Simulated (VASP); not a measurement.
# AlRu (Pm-3m) in VASP: further runs, part 2 of 2

VASP 6.6.1. Earlier steps stand in the parts before.

## Step 3: Single point, LDA

INCAR reads:

```
ALGO = Normal ; EDIFF = 1E-6
ENCUT = 500 ; GGA_COMPAT = F
ISIF = 2 ; ISMEAR = 0
LASPH = T ; LCHARG = F
LREAL = F ; LWAVE = F
NBANDS = 16 ; NELM = 120
PREC = Accurate ; SIGMA = 0.1
```

KPOINTS reads:

```
k-points
0
Gamma
  6 6 6
```

POSCAR reads:

```
AlRu
1.0
    2.9700000000      0.0000000000      0.0000000000
    0.0000000000      2.9700000000      0.0000000000
    0.0000000000      0.0000000000      2.9700000000
Ru Al
1 1
Direct
    0.0000000000      0.0000000000      0.0000000000
    0.5000000000      0.5000000000      0.5000000000
```

Potentials or basis: VASP PAW LDA potentials, release 64 (Ru_pv, Al).

Launch:

```sh
$ cat potpaw_LDA.64/Ru_pv/POTCAR potpaw_LDA.64/Al/POTCAR > POTCAR
$ mpirun -np 1 vasp_std > vasp.out
```

OUTCAR:

```text
EDIFF = 1E-6
   ENCUT = 500
   ISIF = 2
   ISMEAR = 0
   LASPH = T
   LREAL = F
   NELM = 120
   PREC = Accurate

 ion  position               nearest neighbor table
   1  0.000  0.000  0.000-   2 2.57   2 2.57   2 2.57   2 2.57   2 2.57   2 2.57   2 2.57   2 2.57

   2  0.500  0.500  0.500-   1 2.57   1 2.57   1 2.57   1 2.57   1 2.57   1 2.57   1 2.57   1 2.57

  LATTYP: Found a simple cubic cell.
 ALAT       =     2.9700000000

  Lattice vectors:

 A1 = (   2.9700000000,   0.0000000000,   0.0000000000)
 A2 = (   0.0000000000,   2.9700000000,   0.0000000000)
 A3 = (   0.0000000000,   0.0000000000,   2.9700000000)

Analysis of symmetry for initial positions (statically):
=====================================================================
 Subroutine PRICEL returns:
 Original cell was already a primitive cell.

 Routine SETGRP: Setting up the symmetry group for a
 simple cubic supercell.

 Subroutine GETGRP returns: Found 48 space group operations
 (whereof 48 operations were pure point group operations)
 out of a pool of 48 trial point group operations.

The static configuration has the point symmetry O_h .

Analysis of symmetry for dynamics (positions and initial velocities):
=====================================================================
 Subroutine PRICEL returns:
 Original cell was already a primitive cell.

 Routine SETGRP: Setting up the symmetry group for a
 simple cubic supercell.

 Subroutine GETGRP returns: Found 48 space group operations
 (whereof 48 operations were pure point group operations)
 out of a pool of 48 trial point group operations.

The dynamic configuration has the point symmetry O_h .

 Subroutine INISYM returns: Found 48 space group operations
 (whereof 48 operations are pure point group operations),
 and found     1 'primitive' translations

----------------------------------------------------------------------------------------

                                     Primitive cell
[... 105 lines left out ...]
     AMIX     =   0.40;   BMIX     =  1.00
     AMIX_MAG =   1.60;   BMIX_MAG =  1.00
  volume/ion in A,a.u.               =      13.10        88.40
  Fermi-wavevector in a.u.,A,eV,Ry     =   1.417320  2.678347 27.331342  2.008797
  Thomas-Fermi vector in A             =   2.538563
   LORBIT       =      0    0 simple, 1 ext, 2 COOP (PROOUT), +10 PAW based schemes
   GGA     = CA    functional components
   LHFCALC =     F    Hartree Fock is set to
   AEXX    =    0.0000 exact exchange contribution
   IVDW    =     0    specifies the selected vdW correction
   LEPSILON=     F    determine dielectric tensor
   LRPA    =     F    only Hartree local field effects (RPA)
 non-spin polarized calculation
 Gauss-broadening in eV      SIGMA  =   0.10
  energy-cutoff  :      500.00
  volume of cell :       26.20
 maximum number of plane-waves:       691
 NGX is ok and might be reduce to    24

 number of electron      16.9999996 magnetization

 Free energy of the ion-electron system (eV)
  ---------------------------------------------------
  ext. energy  EPLUGINS =         0.00000000
  ---------------------------------------------------
  free energy    TOTEN  =       -16.18549006 eV

  energy without entropy =      -16.17319159  energy(sigma->0) =      -16.17934082

 E-fermi :  10.6871     XC(G=0): -12.9068

 val. band max:       10.6217115899   @ k =   0.1667   0.1667   0.0000
 cond. band min:      10.6888275075   @ k =   0.3333   0.1667   0.0000
 fundamental gap:      0.0671159176
 Fermi energy:        10.6871319911

 k-point     1 :       0.0000    0.0000    0.0000
  band No.  band energies     occupation
      1     -30.7658      2.00000
      2     -30.7658      2.00000
      3     -30.7658      2.00000
      4       1.0362      2.00000
      5       7.1233      2.00000
      6       7.1233      2.00000
[... 357 lines left out ...]
      3     -30.9416      2.00000
      4       6.0677      2.00000
      5       6.0677      2.00000
      6       6.0677      2.00000
[... 8 lines left out ...]
     15      19.5850      0.00000
     16      22.4343      0.00000

------------------------ aborting loop because EDIFF is reached ----------------------------------------

  FORCE on cell =-STRESS in cart. coord.  units (eV):
  Direction    XX          YY          ZZ          XY          YZ          ZX
  --------------------------------------------------------------------------------------
  -------------------------------------------------------------------------------------
  Total       -0.5201313     -0.5201313     -0.5201313      0.0000000     -0.0000000      0.0000000
  in kB      -31.8093097    -31.8093097    -31.8093097      0.0000000     -0.0000000      0.0000000
  external PRESSURE =     -31.8093097 kB  Pullay stress =       0.0000000 kB

 VOLUME and BASIS-vectors are now :
 -----------------------------------------------------------------------------
  energy-cutoff  :      500.00
  volume of cell :       26.20
      direct lattice vectors                 reciprocal lattice vectors
     2.970000000  0.000000000  0.000000000     0.336700337  0.000000000  0.000000000
     0.000000000  2.970000000  0.000000000     0.000000000  0.336700337  0.000000000
     0.000000000  0.000000000  2.970000000     0.000000000  0.000000000  0.336700337

 POSITION                                       TOTAL-FORCE (eV/Angst)
 -----------------------------------------------------------------------------------
      0.00000      0.00000      0.00000         0.000000      0.000000      0.000000
      1.48500      1.48500      1.48500         0.000000      0.000000      0.000000
 -----------------------------------------------------------------------------------
    total drift:                                0.000000      0.000000      0.000000

  FREE ENERGIE OF THE ION-ELECTRON SYSTEM (eV)
  ---------------------------------------------------
  free  energy   TOTEN  =       -16.1854900571 eV

  energy  without entropy=      -16.1731915865  energy(sigma->0) =      -16.17934082
```

OSZICAR:

```text
N       E                     dE             d eps       ncg     rms          rms(c)
DAV:   1     0.112238770490E+03    0.11224E+03   -0.89612E+03   640   0.977E+02
DAV:   2    -0.151958448179E+02   -0.12743E+03   -0.12165E+03   760   0.284E+02
DAV:   3    -0.168680634655E+02   -0.16722E+01   -0.16676E+01   760   0.349E+01
DAV:   4    -0.168761205402E+02   -0.80571E-02   -0.80564E-02   840   0.268E+00
DAV:   5    -0.168761966314E+02   -0.76091E-04   -0.76091E-04   784   0.252E-01    0.129E+01
DAV:   6    -0.162743532373E+02    0.60184E+00   -0.21348E+00   664   0.159E+01    0.227E+00
DAV:   7    -0.162071582009E+02    0.67195E-01   -0.14687E-01   656   0.441E+00    0.212E+00
DAV:   8    -0.161858141926E+02    0.21344E-01   -0.22549E-02   728   0.111E+00    0.197E-01
DAV:   9    -0.161855168729E+02    0.29732E-03   -0.47316E-04   816   0.215E-01    0.128E-01
DAV:  10    -0.161854905887E+02    0.26284E-04   -0.35860E-05   696   0.617E-02    0.753E-03
DAV:  11    -0.161854900571E+02    0.53165E-06   -0.14163E-06   696   0.121E-02
   1 F= -.16185490E+02 E0= -.16179341E+02  d E =-.122985E-01
```

Wall time 3.2 s (1 thread of Intel Xeon 8481C, shared host); peak memory 0.13 GiB.

Results:

```
Free energy            : -16.1855 eV
Pressure               : -3.2 GPa
Band gap on the k mesh : zero (an odd number of electrons rules out a gap without spin polarisation)
```

Levels at points of the mesh, in eV from the Fermi level:
| k point | band 5 | band 6 | band 7 | band 8 | band 9 | band 10 | band 11 | band 12 |
| --- | --- | --- | --- | --- | --- | --- | --- | --- |
| (0.00, 0.00, 0.00) | -3.56 | -3.56 | 0.31 | 0.31 | 0.31 | 6.26 | 6.26 | 6.26 |
| (0.50, 0.00, 0.00) | -5.37 | -2.75 | -1.53 | -1.53 | 0.58 | 2.49 | 7.62 | 11.23 |
| (0.50, 0.50, 0.00) | -3.04 | -1.22 | -1.22 | -1.08 | -1.08 | 1.71 | 5.55 | 6.57 |
| (0.50, 0.50, 0.50) | -4.62 | -4.62 | 1.81 | 1.81 | 2.74 | 4.33 | 4.33 | 4.33 |

Caveat: the cell stands under tension.

The gap in the log of VASP goes by the Fermi energy; the results here count the filled bands.